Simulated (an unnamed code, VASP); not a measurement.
# GaSb: VASP beside the unnamed code

The input INCAR:

```
SYSTEM = GaSb
  PREC = Accurate
  ENCUT = 520
  EDIFF = 1E-6
  ISMEAR = 0
  SIGMA = 0.15
  LREAL = .FALSE.
  LASPH = .TRUE.
  NELM = 80
  ALGO = Normal
  ISIF = 2
  LWAVE = .FALSE.
  LCHARG = .FALSE.
  GGA = PE
  NBANDS = 16
```

The input KPOINTS:

```
Automatic mesh
0
G
  14 14 14
  0 0 0
```

Contents of POSCAR:

```
GaSb
1.0
    0.0000000000      2.9162948326      3.0762603720
    3.0762603720      0.0000000000      3.0762603720
    3.0762603720      2.9162948326      0.0000000000
Ga Sb
1 1
Direct
    0.0000000000      0.0000000000      0.0000000000
    0.7500000000      0.7500000000      0.7500000000
```

Input for the unnamed code:

```yaml
crystal:
  lattice:
    - [0.0, 2.9162948326, 3.076260372]
    - [3.076260372, 0.0, 3.076260372]
    - [3.076260372, 2.9162948326, 0.0]
  atoms:
    - { symbol: Ga, position: [0.0, 0.0, 0.0] }
    - { symbol: Sb, position: [0.75, 0.75, 0.75] }
basis:
  ecutwfc: 420
kpoints:
  mp_grid: { grid: [14, 14, 14] }
hamiltonian:
  xc: pbe
  pseudopotentials: { kind: paw, paw: { folder: soft_1 } }
scf:
  occupations: { method: gaussian, width: 0.15 }
output:
  forces: true
  stress: true
  eigenvalues: true
```

Alike in both runs: task single point; functional PBE; k mesh 14 × 14 × 14; occupations gaussian, width 0.15 eV; no spin polarisation.

```csv
,VASP,unnamed code
version,VASP 6.6.1,unnamed code
potentials or method,"VASP PAW PBE potentials, release 64 (Ga_d, Sb)","scalar-relativistic, plane waves, PAW"
plane-wave cutoff (eV),520,420
valence electrons in the cell,18,28
```

|  | VASP | unnamed code | unnamed code less VASP |
| --- | --- | --- | --- |
| gap on the k mesh at the Fermi level (eV) | 0.09 | 0.09 | +0.002 |
| least direct gap on the mesh (eV) | 0.09 | 0.09 | +0.002 |
| pressure (GPa) | 4.6 | 4.5 | -0.07 |
| traceless stress, the component that is largest in VASP (GPa) | 1.36 | 1.36 | +0.003 |

The functional is the same, so the differences come from potentials, cutoffs and numerics. VASP's potentials hold 18 valence electrons a cell and the unnamed code's 28, so a difference there can come from the potentials and not from the codes.

Neither program's run includes spin-orbit coupling.

Cost of the runs:

|  | VASP | unnamed code |
| --- | --- | --- |
| wall time | not given | 9.6 s |
| run on | 1 core | 1 thread |
| processor | Intel Xeon 6975P-C (Granite Rapids) | Intel Xeon 6975P-C (Granite Rapids) |
| launch command | `mpirun -np 1 vasp_std > vasp.out` | `dft run input.yaml --threads 1 --pin off --max-ram 2048MiB --backend cpu --events-out ev --progress --plain --runs-dir out` |

Each run was timed once on a host shared with other jobs, which can slow it. A run may also have computed things that aren't shown. The unnamed code was a development build. These times show the scale of the cost.
